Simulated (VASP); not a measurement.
Wanted: the native input for a VASP 6.6.1 run.

* Task: relaxation of cell and atoms
* Functional: LDA
* Potentials or basis: VASP PAW LDA potentials, release 64 (Ca_sv)
* Cutoff: 500 eV
* k mesh: 16 × 16 × 16
* Occupations: fermi-dirac, width 0.05 eV
* Spin: no spin polarisation
* Target pressure: 35 GPa
* Dipole correction: no
* Further INCAR settings: ALGO = Normal; EDIFF = 1e-07; IBRION = 2; EDIFFG = -0.005; NSW = 60; ISIF = 3

The structure of Ca lies in POSCAR:

```
Ca
1.0
   -1.6843340099      1.6843340099      1.6843340099
    1.6843340099     -1.6843340099      1.6843340099
    1.6843340099      1.6843340099     -1.6843340099
Ca
1
Direct
    0.0000000000      0.0000000000      0.0000000000
```

This isn't the form of Ca at room conditions, which is fcc.

The input as run:

INCAR

```
PREC = Accurate ; ENCUT = 500
EDIFF = 1E-7 ; ISMEAR = -1
SIGMA = 0.05 ; LREAL = False
LASPH = True ; NELM = 120
ALGO = Normal ; ISIF = 3
LWAVE = False ; LCHARG = False
GGA = CA ; IBRION = 2
NSW = 60 ; EDIFFG = -0.005
PSTRESS = 350.0 ; GGA_COMPAT = False
NELMIN = 4
```

KPOINTS

```
Automatic mesh
0
Gamma
  16 16 16
```

Potentials or basis: VASP PAW LDA potentials, release 64 (Ca_sv).

Command:

```sh
$ cat potpaw_LDA.64/Ca_sv/POTCAR > POTCAR
$ mpirun -np 1 vasp_std > vasp.out
```

It gave:

* Relaxed volume: 19.23 Å³/atom
* Relaxed cell: a = 2.923 Å, b = 2.923 Å, c = 2.923 Å, α = 109.47°, β = 109.47°, γ = 109.47°
* Space group after relaxing (to 0.1 Å): Im-3m (No. 229)
* Energy change on relaxing (the run minimises the enthalpy): -26.5 meV/atom
* Ionic steps: 3
* Pressure after relaxing: 35.0 GPa
* Band gap on the k mesh: zero (bands 5 and 6 overlap by 2.46 eV)

Caveat: the cell is relaxed towards a set pressure, so the run minimises the enthalpy, not the energy.

Run time: 38 s on 1 thread of Intel Xeon 8481C (shared host), peak memory 0.15 GiB.
